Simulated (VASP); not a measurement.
# Li2AlO (Pmm2) in VASP: single point with PBE

Aim: the single point of Li2AlO with PBE.

All numbers are computed with VASP 6.6.1; they aren't measurements. Logs are shortened: lines on timing, memory, paths and dates and some standing lists are left out, and cuts for length are marked.

## 1. The cell of the first run

The structure is orthorhombic, space group Pmm2 (No. 25). Conventional cell: a = 2.620 Å, b = 2.734 Å, c = 7.439 Å, α = 90.00°, β = 90.00°, γ = 90.00°. Within 2.9 Å of Li (site symmetry mm2) lie 2 O at 2.07 Å and 4 Li at 2.62 to 2.73 Å and 2 Al at 2.89 Å. Within 3.9 Å of Li (site symmetry mm2) lie 12 Li at 2.62 to 3.79 Å and 6 Al at 2.75 to 3.88 Å and 2 O at 3.63 Å. Al (site symmetry mm2) has 4 O at 2.12 Å and 4 Al at 2.62 to 2.73 Å and 4 Li at 2.75 to 2.89 Å within 2.9 Å. Within 2.8 Å of O (site symmetry mm2) lie 2 Li at 2.07 Å and 4 Al at 2.12 Å and 4 O at 2.62 to 2.73 Å.

The cell was generated, and may not be a known phase.

## 2. Single point, PBE

Input file INCAR:

```
SYSTEM = Li2AlO
PREC = Accurate ; ENCUT = 750
EDIFF = 1E-6 ; ISMEAR = 0
SIGMA = 0.2 ; LREAL = .False.
LASPH = .True. ; NELM = 120
ALGO = Normal ; ISIF = 2
LWAVE = .False. ; LCHARG = .False.
GGA = PE ; NBANDS = 16
GGA_COMPAT = .False.
```

Input file KPOINTS:

```
regular mesh
0
Gamma
  8 6 4
  0 0 0
```

Input file POSCAR:

```
Li2AlO
1.0
    2.7335918936      0.0000000000      0.0000000000
    0.0000000000      2.6198820620      0.0000000000
    0.0000000000      0.0000000000      7.4388450584
Li Al O
2 1 1
Direct
    0.0000000000      0.0000000000      0.1937124473
    0.5000000000      0.5000000000      0.8612192998
    0.5000000000      0.0000000000      0.5366311797
    0.0000000000      0.5000000000      0.4084370433
```

Potentials or basis: VASP PAW PBE potentials, release 64 (Li_sv, Al, O).

Started as:

```console
> cat potpaw_PBE.64/Li_sv/POTCAR potpaw_PBE.64/Al/POTCAR potpaw_PBE.64/O/POTCAR > POTCAR
> mpirun -np 1 vasp_std > vasp.out
```

OUTCAR:

```text
SYSTEM = Li2AlO
   PREC = Accurate
   ENCUT = 750
   EDIFF = 1E-6
   ISMEAR = 0
   LREAL = .False.
   LASPH = .True.
   NELM = 120
   ISIF = 2
   GGA = PE

 ion  position               nearest neighbor table
   1  0.000  0.000  0.194-   4 2.07   4 2.07   3 2.89   3 2.89
   2  0.500  0.500  0.861-   3 2.75   3 2.75
   3  0.500  0.000  0.537-   4 2.12   4 2.12   4 2.12   4 2.12   2 2.75   2 2.75   1 2.89   1 2.89

   4  0.000  0.500  0.408-   1 2.07   1 2.07   3 2.12   3 2.12   3 2.12   3 2.12

  LATTYP: Found a simple orthorhombic cell.
 ALAT       =     2.6198820620
 B/A-ratio  =     1.0434026528
 C/A-ratio  =     2.8393816524

  Lattice vectors:

 A1 = (   0.0000000000,  -2.6198820620,   0.0000000000)
 A2 = (   2.7335918936,   0.0000000000,   0.0000000000)
 A3 = (   0.0000000000,   0.0000000000,   7.4388450584)

Analysis of symmetry for initial positions (statically):
=====================================================================
 Subroutine PRICEL returns:
 Original cell was already a primitive cell.

 Routine SETGRP: Setting up the symmetry group for a
 simple orthorhombic supercell.

 Subroutine GETGRP returns: Found  4 space group operations
 (whereof  4 operations were pure point group operations)
 out of a pool of  8 trial point group operations.

The static configuration has the point symmetry C_2v.

Analysis of symmetry for dynamics (positions and initial velocities):
=====================================================================
 Subroutine PRICEL returns:
 Original cell was already a primitive cell.

 Routine SETGRP: Setting up the symmetry group for a
 simple orthorhombic supercell.

 Subroutine GETGRP returns: Found  4 space group operations
 (whereof  4 operations were pure point group operations)
 out of a pool of  8 trial point group operations.

The dynamic configuration has the point symmetry C_2v.

 Subroutine INISYM returns: Found  4 space group operations
 (whereof  4 operations are pure point group operations),
 and found     1 'primitive' translations

----------------------------------------------------------------------------------------

                                     Primitive cell

  volume of cell :      53.2747

  direct lattice vectors                    reciprocal lattice vectors
     2.733591894  0.000000000  0.000000000     0.365819054  0.000000000  0.000000000
     0.000000000  2.619882062  0.000000000     0.000000000  0.381696571  0.000000000
     0.000000000  0.000000000  7.438845058     0.000000000  0.000000000  0.134429470

  length of vectors
     2.733591894  2.619882062  7.438845058     0.365819054  0.381696571  0.134429470

  position of ions in fractional coordinates (direct lattice)
     0.000000000  0.000000000  0.193712447
     0.500000000  0.500000000  0.861219300
     0.500000000  0.000000000  0.536631180
     0.000000000  0.500000000  0.408437043

  ion indices of the primitive-cell ions
   primitive index   ion index
                 1           1
                 2           2
                 3           3
                 4           4

----------------------------------------------------------------------------------------

 KPOINTS: regular mesh

Automatic generation of k-mesh.
 Grid dimensions read from file:
 generate k-points for:    8    6    4

 Generating k-lattice:

  Cartesian coordinates                     Fractional coordinates (reciprocal lattice)
     0.045727382  0.000000000  0.000000000     0.125000000  0.000000000  0.000000000
     0.000000000  0.063616095  0.000000000     0.000000000  0.166666667  0.000000000
     0.000000000  0.000000000  0.033607368     0.000000000  0.000000000  0.250000000

  Length of vectors
     0.045727382  0.063616095  0.033607368

  Shift w.r.t. Gamma in fractional coordinates (k-lattice)
     0.000000000  0.000000000  0.000000000

 Subroutine IBZKPT returns following result:
 ===========================================

 Found     60 irreducible k-points:

 Following reciprocal coordinates:
            Coordinates               Weight
  0.000000  0.000000  0.000000      1.000000
  0.125000  0.000000  0.000000      2.000000
  0.250000  0.000000  0.000000      2.000000
  0.375000  0.000000  0.000000      2.000000
  0.500000  0.000000  0.000000      1.000000
  0.000000  0.166667  0.000000      2.000000
[... 16 lines left out ...]
  0.250000  0.000000  0.250000      4.000000
  0.375000  0.000000  0.250000      4.000000
 [... further k-points ...]
   k-points           NKPTS =     60   k-points in BZ     NKDIM =     60   number of bands    NBANDS=     16
   number of dos      NEDOS =    301   number of ions     NIONS =      4
   total plane-waves  NPLWV =  40320
   dimension x,y,z NGX =    24 NGY =   24 NGZ =   70
   dimension x,y,z NGXF=    48 NGYF=   48 NGZF=  140
   ions per type =               2   1   1
   NGX,Y,Z   is equivalent  to a cutoff of  14.60, 15.23, 15.64 a.u.
   NGXF,Y,Z  is equivalent  to a cutoff of  29.19, 30.46, 31.29 a.u.
 SYSTEM =  Li2AlO
   PREC   = accura    normal or accurate (medium, high low for compatibility)
   ISTART =      0    job   : 0-new  1-cont  2-samecut
   ICHARG =      2    charge: 1-file 2-atom 10-const
   ISPIN  =      1    spin polarized calculation?
   LNONCOLLINEAR =      F non collinear calculations
   LSORBIT =      F    spin-orbit coupling
   LASPH  =      T    aspherical Exc in radial PAW
   ENCUT  =  750.0 eV  55.12 Ry    7.42 a.u.   6.10  5.85 16.61*2*pi/ulx,y,z
   NELM   =    120;   NELMIN=  2; NELMDL= -5     # of ELM steps
   EDIFF  = 0.1E-05   stopping-criterion for ELM
   LREAL  =      F    real-space projection
   EDIFFG = 0.1E-04   stopping-criterion for IOM
   NSW    =      0    number of steps for IOM
   IBRION =     -1    ionic relax: 0-MD 1-quasi-New 2-CG
   NFREE  =      0    steps in history (QN), initial steepest desc. (CG)
   ISIF   =      2    stress and relaxation
   ISYM   =      2    0-nonsym 1-usesym 2-fastsym
   POTIM  = 0.5000    time-step for ionic-motion
   TEBEG  =    0.0;   TEEND  =   0.0 temperature during run
   PSTRESS=    0.0 pullay stress
   NELECT =      15.0000    total number of electrons
   NUPDOWN=      -1.0000    fix difference up-down
   EMIN   =  10.00;   EMAX   =-10.00  energy-range for DOS
   EFERMI =   0.00;   METHOD = LEGACY
   ISMEAR =     0;   SIGMA  =   0.20  broadening in eV -4-tet -1-fermi 0-gaus
   EFERMI_NEDOS =   21; number of points for ismear=-14 and -15
   IALGO  =     38    algorithm
   IMIX   =      4    mixing-type and parameters
     AMIX     =   0.40;   BMIX     =  1.00
     AMIX_MAG =   1.60;   BMIX_MAG =  1.00
  volume/ion in A,a.u.               =      13.32        89.88
  Fermi-wavevector in a.u.,A,eV,Ry     =   1.072996  2.027669 15.664678  1.151321
  Thomas-Fermi vector in A             =   2.208783
   LORBIT       =      0    0 simple, 1 ext, 2 COOP (PROOUT), +10 PAW based schemes
   GGA     = PE    functional components
   LHFCALC =     F    Hartree Fock is set to
   AEXX    =    0.0000 exact exchange contribution
   IVDW    =     0    specifies the selected vdW correction
   LEPSILON=     F    determine dielectric tensor
   LRPA    =     F    only Hartree local field effects (RPA)
 non-spin polarized calculation
 Gauss-broadening in eV      SIGMA  =   0.20
  energy-cutoff  :      750.00
  volume of cell :       53.27
 maximum number of plane-waves:      2508
   NGX = 13   NGY = 11   NGZ = 33

 number of electron      15.0000000 magnetization

 Free energy of the ion-electron system (eV)
  ---------------------------------------------------
  ext. energy  EPLUGINS =         0.00000000
  ---------------------------------------------------
  free energy    TOTEN  =       -16.15822386 eV

  energy without entropy =      -16.13748090  energy(sigma->0) =      -16.14785238

 E-fermi :   4.4433     XC(G=0):  -8.9579

 val. band max:        4.4226219845   @ k =   0.5000   0.3333   0.0000
 cond. band min:       4.4518359665   @ k =   0.0000   0.5000   0.2500
 fundamental gap:      0.0292139820
 Fermi energy:         4.4433400974

 k-point     1 :       0.0000    0.0000    0.0000
  band No.  band energies     occupation
      1     -42.3018      2.00000
      2     -41.6878      2.00000
      3     -16.9452      2.00000
      4      -4.0040      2.00000
      5      -0.3356      2.00000
      6       0.1225      2.00000
[... 8 lines left out ...]
     15      16.7207      0.00000
     16      17.1901      0.00000

 k-point     2 :       0.1250    0.0000    0.0000
  band No.  band energies     occupation
      1     -42.2986      2.00000
      2     -41.6847      2.00000
      3     -16.8244      2.00000
      4      -3.8368      2.00000
      5      -1.3553      2.00000
      6       0.1808      2.00000
[... 8 lines left out ...]
     15      16.6993      0.00000
     16      17.7628      0.00000

 k-point     3 :       0.2500    0.0000    0.0000
  band No.  band energies     occupation
      1     -42.2909      2.00000
      2     -41.6773      2.00000
      3     -16.5112      2.00000
      4      -3.7350      2.00000
      5      -2.5993      2.00000
      6       0.3258      2.00000
[... 8 lines left out ...]
     15      17.1810      0.00000
     16      17.4844      0.00000

 k-point     4 :       0.3750    0.0000    0.0000
  band No.  band energies     occupation
      1     -42.2833      2.00000
      2     -41.6698      2.00000
      3     -16.1605      2.00000
      4      -4.7305      2.00000
      5      -2.2442      2.00000
      6       0.4771      2.00000
[... 8 lines left out ...]
     15      15.7649      0.00000
     16      17.1087      0.00000
[... 324 lines left out ...]
 k-point    22 :       0.1250    0.0000    0.2500
  band No.  band energies     occupation
      1     -42.2986      2.00000
      2     -41.6848      2.00000
      3     -16.8244      2.00000
      4      -3.8410      2.00000
      5      -1.3534      2.00000
      6       0.1808      2.00000
[... 8 lines left out ...]
     15      16.6358      0.00000
     16      16.8483      0.00000

 k-point    23 :       0.2500    0.0000    0.2500
  band No.  band energies     occupation
      1     -42.2909      2.00000
      2     -41.6773      2.00000
      3     -16.5112      2.00000
      4      -3.7351      2.00000
      5      -2.6043      2.00000
      6       0.3259      2.00000
[... 8 lines left out ...]
     15      16.5015      0.00000
     16      17.1521      0.00000

 k-point    24 :       0.3750    0.0000    0.2500
  band No.  band energies     occupation
      1     -42.2833      2.00000
      2     -41.6698      2.00000
      3     -16.1605      2.00000
      4      -4.7305      2.00000
      5      -2.2476      2.00000
      6       0.4771      2.00000
[... 8 lines left out ...]
     15      15.3595      0.00000
     16      17.5915      0.00000

 [... further k-points ...]
[... 5 lines left out ...]
  --------------------------------------------------------------------------------------
  -------------------------------------------------------------------------------------
  Total        0.0163878     -0.0466031     -0.0614840      0.0000000      0.0000000      0.0000000
  in kB        0.4928451     -1.4015375     -1.8490631      0.0000000      0.0000000      0.0000000
  external PRESSURE =      -0.9192519 kB  Pullay stress =       0.0000000 kB

 VOLUME and BASIS-vectors are now :
 -----------------------------------------------------------------------------
  energy-cutoff  :      750.00
  volume of cell :       53.27
      direct lattice vectors                 reciprocal lattice vectors
     2.733591894  0.000000000  0.000000000     0.365819054  0.000000000  0.000000000
     0.000000000  2.619882062  0.000000000     0.000000000  0.381696571  0.000000000
     0.000000000  0.000000000  7.438845058     0.000000000  0.000000000  0.134429470

 POSITION                                       TOTAL-FORCE (eV/Angst)
 -----------------------------------------------------------------------------------
      0.00000      0.00000      1.44100         0.000000      0.000000      0.020373
      1.36680      1.30994      6.40648         0.000000      0.000000     -0.008965
      1.36680      0.00000      3.99192         0.000000      0.000000      0.006453
      0.00000      1.30994      3.03830         0.000000      0.000000     -0.017862
 -----------------------------------------------------------------------------------
    total drift:                                0.000000     -0.000000      0.000084

  FREE ENERGIE OF THE ION-ELECTRON SYSTEM (eV)
  ---------------------------------------------------
  free  energy   TOTEN  =       -16.1582238556 eV

  energy  without entropy=      -16.1374808988  energy(sigma->0) =      -16.14785238
```

Run time: 41 s. Hardware: 1 thread of Intel Xeon 8481C, shared host; peak memory 0.24 GiB.

What came out:

| Item | Value |
| --- | --- |
| Free energy | -16.1582 eV |
| Pressure | -0.1 GPa |
| Largest force | 0.020 eV/Å |
| Band gap on the k mesh | zero (an odd number of electrons rules out a gap without spin polarisation) |

Forces in eV/Å, atoms in the order of the input:
```
Li   0.000  0.000  0.020
Li   0.000  0.000 -0.009
Al   0.000  0.000  0.006
O    0.000  0.000 -0.018
```

Stress tensor (GPa, compression positive):
```
 0.05  0.00  0.00
 0.00 -0.14  0.00
 0.00  0.00 -0.18
```

Caveat: the k points lie up to 0.40 Å⁻¹ apart, too coarse for converged energies and pressures of a metal.

The gap in the log of VASP goes by the Fermi energy; the results here count the filled bands.